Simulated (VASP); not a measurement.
# WSe2 in VASP: single point with PBEsol

Aim: the single point of WSe2 with PBEsol.

Program: VASP 6.6.1. These are calculated values, not measurements. Logs are shortened: lines on timing, memory, paths and dates and some standing lists are left out, and cuts for length are marked.

## 1. The cell of the first run

The cell holds a slab with vacuum, 9 atoms: a = 3.271 Å, b = 3.271 Å, c = 29.188 Å, α = 89.72°, β = 90.56°, γ = 120.00°.

## 2. Single point, PBEsol (atoms displaced along a vibrational mode, then relaxed in part)

File INCAR:

```
ALGO     = Normal         # electronic algorithm
EDIFF    = 1E-6           # SCF threshold, eV
ENCUT    = 520            # plane-wave cutoff, eV
GGA      = PS             # functional
ISIF     = 2              # what is computed and relaxed
ISMEAR   = 0              # smearing method
LASPH    = True           # aspherical terms in the spheres
LCHARG   = True           # write CHGCAR
LELF     = True           # ELF
LREAL    = False          # projectors in reciprocal space
LVHAR    = True         
LWAVE    = False          # write WAVECAR
NBANDS   = 49             # bands
NELM     = 60             # most SCF steps
PREC     = Accurate       # precision mode
SIGMA    = 0.05           # smearing width, eV
```

File KPOINTS:

```
k-points
0
Gamma
  12 12 1
```

File POSCAR:

```
WSe2
1.0
    3.2707937763      0.0000000000     -0.0160725795
   -1.6353968881      2.8326103379      0.0080362898
   -0.1434081808      0.0000000000     29.1876898543
W Se
3 6
Direct
    0.6663537999      0.3327075998      0.0000000000
    0.3145752353      0.6669792053      0.7736235168
    0.3524039700      0.6669792053      0.2263764832
    0.3380514732      0.6660386155      0.0573648573
    0.6529430343      0.3336406924      0.8309982188
    0.6907704327      0.3336543536      0.2836708238
    0.3279871423      0.6660386155      0.9426351427
    0.6428839208      0.3336543536      0.7163291762
    0.6806976582      0.3336406924      0.1690017812
```

Potentials or basis: VASP PAW PBE potentials, release 64 (W_sv, Se).

The run is started by

```
$ cat potpaw_PBE.64/W_sv/POTCAR potpaw_PBE.64/Se/POTCAR > POTCAR
$ mpirun -np 1 vasp_std > vasp.out
```

OUTCAR:

```text
EDIFF = 1E-6
   ENCUT = 520
   GGA = PS
   ISIF = 2
   ISMEAR = 0
   LASPH = True
   LREAL = False
   NELM = 60
   PREC = Accurate

 ion  position               nearest neighbor table
   1  0.666  0.333  0.000-   7 2.52   4 2.52   4 2.52   7 2.52   7 2.52   4 2.52
   2  0.315  0.667  0.774-   8 2.52   8 2.52   8 2.52   5 2.52   5 2.52   5 2.52
   3  0.352  0.667  0.226-   6 2.52   6 2.52   6 2.52   9 2.52   9 2.52   9 2.52
   4  0.338  0.666  0.057-   1 2.52   1 2.52   1 2.52
   5  0.653  0.334  0.831-   2 2.52   2 2.52   2 2.52
   6  0.691  0.334  0.284-   3 2.52   3 2.52   3 2.52
   7  0.328  0.666  0.943-   1 2.52   1 2.52   1 2.52
   8  0.643  0.334  0.716-   2 2.52   2 2.52   2 2.52
   9  0.681  0.334  0.169-   3 2.52   3 2.52   3 2.52

  LATTYP: Found a base centered monoclinic cell.
 ALAT       =     3.2708332661
 B/A-ratio  =     1.7320420256
 C/A-ratio  =     8.9237328172
 COS(beta)  =    -0.0098270422

  Lattice vectors:

 A1 = (   1.6353968881,  -2.8326103379,  -0.0080362898)
 A2 = (   1.6353968882,   2.8326103379,  -0.0080362897)
 A3 = (  -0.1434081808,   0.0000000000,  29.1876898543)

Analysis of symmetry for initial positions (statically):
=====================================================================
 Subroutine PRICEL returns:
 Original cell was already a primitive cell.

 Routine SETGRP: Setting up the symmetry group for a
 base centered monoclinic supercell.

 Subroutine GETGRP returns: Found  2 space group operations
 (whereof  2 operations were pure point group operations)
 out of a pool of  4 trial point group operations.

The static configuration has the point symmetry C_2 .

Analysis of symmetry for dynamics (positions and initial velocities):
=====================================================================
 Subroutine PRICEL returns:
 Original cell was already a primitive cell.

 Routine SETGRP: Setting up the symmetry group for a
 base centered monoclinic supercell.

 Subroutine GETGRP returns: Found  2 space group operations
 (whereof  2 operations were pure point group operations)
 out of a pool of  4 trial point group operations.

The dynamic configuration has the point symmetry C_2 .

 Subroutine INISYM returns: Found  2 space group operations
 (whereof  2 operations are pure point group operations),
 and found     1 'primitive' translations

----------------------------------------------------------------------------------------

                                     Primitive cell

  volume of cell :     270.4140

  direct lattice vectors                    reciprocal lattice vectors
     3.270793776  0.000000000 -0.016072579     0.305743563  0.176515631  0.001502213
    -1.635396888  2.832610338  0.008036290     0.000000000  0.353031261  0.000000000
    -0.143408181  0.000000000 29.187689854     0.000168362 -0.000000000  0.034261846

  length of vectors
     3.270833266  3.270820828 29.188042157     0.353042704  0.353031261  0.034262260

  position of ions in fractional coordinates (direct lattice)
     0.666353800  0.332707600  0.000000000
     0.314575235  0.666979205  0.773623517
     0.352403970  0.666979205  0.226376483
     0.338051473  0.666038615  0.057364857
     0.652943034  0.333640692  0.830998219
     0.690770433  0.333654354  0.283670824
     0.327987142  0.666038615  0.942635143
     0.642883921  0.333654354  0.716329176
     0.680697658  0.333640692  0.169001781

  ion indices of the primitive-cell ions
   primitive index   ion index
                 1           1
                 2           2
                 3           3
                 4           4
                 5           5
                 6           6
                 7           7
                 8           8
                 9           9

----------------------------------------------------------------------------------------

 KPOINTS: k-points

Automatic generation of k-mesh.
 Grid dimensions read from file:
 generate k-points for:   12   12    1

 Generating k-lattice:

  Cartesian coordinates                     Fractional coordinates (reciprocal lattice)
     0.025478630  0.014709636  0.000125184     0.083333333 -0.000000000  0.000000000
     0.000000000  0.029419272  0.000000000     0.000000000  0.083333333  0.000000000
     0.000168362 -0.000000000  0.034261846     0.000000000  0.000000000  1.000000000

  Length of vectors
     0.029420225  0.029419272  0.034262260

  Shift w.r.t. Gamma in fractional coordinates (k-lattice)
     0.000000000  0.000000000  0.000000000

 Subroutine IBZKPT returns following result:
 ===========================================

 Found     43 irreducible k-points:

 Following reciprocal coordinates:
            Coordinates               Weight
  0.000000  0.000000  0.000000      1.000000
  0.083333 -0.000000  0.000000      4.000000
  0.166667 -0.000000  0.000000      4.000000
  0.250000 -0.000000 -0.000000      4.000000
  0.333333 -0.000000 -0.000000      4.000000
  0.416667 -0.000000 -0.000000      4.000000
[... 16 lines left out ...]
  0.333333  0.166667 -0.000000      4.000000
  0.416667  0.166667 -0.000000      4.000000
 [... further k-points ...]
   k-points           NKPTS =     43   k-points in BZ     NKDIM =     43   number of bands    NBANDS=     49
   number of dos      NEDOS =    301   number of ions     NIONS =      9
   total plane-waves  NPLWV = 129024
   dimension x,y,z NGX =    24 NGY =   24 NGZ =  224
   dimension x,y,z NGXF=    48 NGYF=   48 NGZF=  448
   ions per type =               3   6
   NGX,Y,Z   is equivalent  to a cutoff of  12.20, 12.20, 12.76 a.u.
   NGXF,Y,Z  is equivalent  to a cutoff of  24.40, 24.40, 25.52 a.u.
 SYSTEM =  unknown system
   PREC   = accura    normal or accurate (medium, high low for compatibility)
   ISTART =      0    job   : 0-new  1-cont  2-samecut
   ICHARG =      2    charge: 1-file 2-atom 10-const
   ISPIN  =      1    spin polarized calculation?
   LNONCOLLINEAR =      F non collinear calculations
   LSORBIT =      F    spin-orbit coupling
   LASPH  =      T    aspherical Exc in radial PAW
   ENCUT  =  520.0 eV  38.22 Ry    6.18 a.u.   6.08  6.08 54.27*2*pi/ulx,y,z
   NELM   =     60;   NELMIN=  2; NELMDL= -5     # of ELM steps
   EDIFF  = 0.1E-05   stopping-criterion for ELM
   LREAL  =      F    real-space projection
   EDIFFG = 0.1E-04   stopping-criterion for IOM
   NSW    =      0    number of steps for IOM
   IBRION =     -1    ionic relax: 0-MD 1-quasi-New 2-CG
   NFREE  =      0    steps in history (QN), initial steepest desc. (CG)
   ISIF   =      2    stress and relaxation
   ISYM   =      2    0-nonsym 1-usesym 2-fastsym
   POTIM  = 0.5000    time-step for ionic-motion
   TEBEG  =    0.0;   TEEND  =   0.0 temperature during run
   PSTRESS=    0.0 pullay stress
   NELECT =      78.0000    total number of electrons
   NUPDOWN=      -1.0000    fix difference up-down
   EMIN   =  10.00;   EMAX   =-10.00  energy-range for DOS
   EFERMI =   0.00;   METHOD = LEGACY
   ISMEAR =     0;   SIGMA  =   0.05  broadening in eV -4-tet -1-fermi 0-gaus
   EFERMI_NEDOS =   21; number of points for ismear=-14 and -15
   IALGO  =     38    algorithm
   IMIX   =      4    mixing-type and parameters
     AMIX     =   0.40;   BMIX     =  1.00
     AMIX_MAG =   1.60;   BMIX_MAG =  1.00
  volume/ion in A,a.u.               =      30.05       202.76
  Fermi-wavevector in a.u.,A,eV,Ry     =   1.081675  2.044069 15.919087  1.170020
  Thomas-Fermi vector in A             =   2.217697
   LORBIT       =      0    0 simple, 1 ext, 2 COOP (PROOUT), +10 PAW based schemes
   GGA     = PS    functional components
   LHFCALC =     F    Hartree Fock is set to
   AEXX    =    0.0000 exact exchange contribution
   IVDW    =     0    specifies the selected vdW correction
   LEPSILON=     F    determine dielectric tensor
   LRPA    =     F    only Hartree local field effects (RPA)
 non-spin polarized calculation
 Gauss-broadening in eV      SIGMA  =   0.05
  energy-cutoff  :      520.00
  volume of cell :      270.41
 maximum number of plane-waves:      7350
   NGX = 13   NGY = 13   NGZ =109

 number of electron      78.0000000 magnetization

 Free energy of the ion-electron system (eV)
  ---------------------------------------------------
  ext. energy  EPLUGINS =         0.00000000
  ---------------------------------------------------
  free energy    TOTEN  =       -69.78687258 eV

  energy without entropy =      -69.78687258  energy(sigma->0) =      -69.78687258

 E-fermi :   2.7176     XC(G=0):  -7.6749

 val. band max:        2.3866377488   @ k =   0.0000   0.0000   0.0000
 cond. band min:       3.6272751254   @ k =   0.1667   0.1667   0.0000
 fundamental gap:      1.2406373766
 Fermi energy:         2.7175536304

 k-point     1 :       0.0000    0.0000    0.0000
  band No.  band energies     occupation
      1     -71.7001      2.00000
      2     -71.6974      2.00000
      3     -71.6974      2.00000
      4     -35.9653      2.00000
      5     -35.9628      2.00000
      6     -35.9628      2.00000
[... 41 lines left out ...]
     48       5.4987      0.00000
     49       5.5352      0.00000

 k-point     2 :       0.0833   -0.0000    0.0000
  band No.  band energies     occupation
      1     -71.6994      2.00000
      2     -71.6966      2.00000
      3     -71.6966      2.00000
      4     -35.9621      2.00000
      5     -35.9595      2.00000
      6     -35.9595      2.00000
[... 41 lines left out ...]
     48       5.4046      0.00000
     49       5.4947      0.00000

 k-point     3 :       0.1667   -0.0000    0.0000
  band No.  band energies     occupation
      1     -71.6973      2.00000
      2     -71.6946      2.00000
      3     -71.6946      2.00000
      4     -35.9531      2.00000
      5     -35.9506      2.00000
      6     -35.9506      2.00000
[... 1081 lines left out ...]
     48       5.8058      0.00000
     49       6.3961      0.00000

 k-point    24 :       0.4167    0.1667   -0.0000
  band No.  band energies     occupation
      1     -71.6882      2.00000
      2     -71.6854      2.00000
      3     -71.6854      2.00000
      4     -36.0442      2.00000
      5     -36.0415      2.00000
      6     -36.0415      2.00000
[... 41 lines left out ...]
     48       5.8865      0.00000
     49       6.3686      0.00000

 [... further k-points ...]

------------------------ aborting loop because EDIFF is reached ----------------------------------------

  FORCE on cell =-STRESS in cart. coord.  units (eV):
  Direction    XX          YY          ZZ          XY          YZ          ZX
  --------------------------------------------------------------------------------------
  -------------------------------------------------------------------------------------
  Total        0.4247517      0.4245870      0.5934256      0.0000000      0.0000000      0.0029223
  in kB        2.5166130      2.5156371      3.5159898      0.0000000      0.0000000      0.0173142
  external PRESSURE =       2.8494133 kB  Pullay stress =       0.0000000 kB

 VOLUME and BASIS-vectors are now :
 -----------------------------------------------------------------------------
  energy-cutoff  :      520.00
  volume of cell :      270.41
      direct lattice vectors                 reciprocal lattice vectors
     3.270793776  0.000000000 -0.016072579     0.305743563  0.176515631  0.001502213
    -1.635396888  2.832610338  0.008036290     0.000000000  0.353031261  0.000000000
    -0.143408181  0.000000000 29.187689854     0.000168362 -0.000000000  0.034261846

 POSITION                                       TOTAL-FORCE (eV/Angst)
 -----------------------------------------------------------------------------------
      1.63540      0.94243     -0.00804         0.000000      0.000199      0.000000
     -0.17281      1.88929     22.58059        -0.000058     -0.000068     -0.000231
      0.02940      1.88929      6.60710         0.000058     -0.000068      0.000231
      0.00823      1.88663      1.67427        -0.000049      0.000254      0.060871
      1.47084      0.94507     24.24711         0.000002     -0.000128      0.060581
      1.67303      0.94511      8.27127         0.000075     -0.000158      0.061545
     -0.15164      1.88663     27.51342         0.000049      0.000254     -0.060871
      1.45436      0.94511     20.90034        -0.000075     -0.000158     -0.061545
      1.65655      0.94507      4.92451        -0.000002     -0.000128     -0.060581
 -----------------------------------------------------------------------------------
    total drift:                                0.000000     -0.000005      0.000000

  FREE ENERGIE OF THE ION-ELECTRON SYSTEM (eV)
  ---------------------------------------------------
  free  energy   TOTEN  =       -69.7868725802 eV

  energy  without entropy=      -69.7868725802  energy(sigma->0) =      -69.78687258
```

Run time: 22 min. Hardware: 1 thread of Intel Xeon 8481C, shared host; peak memory 0.64 GiB.

Results:

* Free energy: -69.7869 eV
* Largest force: 0.062 eV/Å
* Band gap on the k mesh: 1.24 eV (least direct gap 1.62 eV)

Forces on the atoms (eV/Å):
```
W    0.000  0.000  0.000
W    0.000  0.000  0.000
W    0.000  0.000  0.000
Se   0.000  0.000  0.061
Se   0.000  0.000  0.061
Se   0.000  0.000  0.062
Se   0.000  0.000 -0.061
Se   0.000  0.000 -0.062
Se   0.000  0.000 -0.061
```

Levels at points of the mesh, in eV from the valence-band top:
```
           k point  band 35  band 36  band 37  band 38  band 39  band 40  band 41  band 42  band 43  band 44
(0.00, 0.00, 0.00)    -1.30    -1.30    -0.80    -0.29     0.00     2.89     2.89     2.91     2.91     2.92
(0.50, 0.00, 0.00)    -1.17    -1.15    -1.07    -0.99    -0.93     2.37     2.39     2.40     2.58     2.72
(0.00, 0.50, 0.00)    -1.17    -1.15    -1.07    -0.99    -0.93     2.37     2.39     2.40     2.57     2.72
```

Caveat: the cell differs from its parent crystal (atoms displaced along a vibrational mode, then relaxed in part); there is no dipole correction, which matters where the two faces differ; the PAW data sets were made with another functional, which shifts forces and pressure a little; spin-orbit coupling is left out, which moves the levels of the heavy elements.
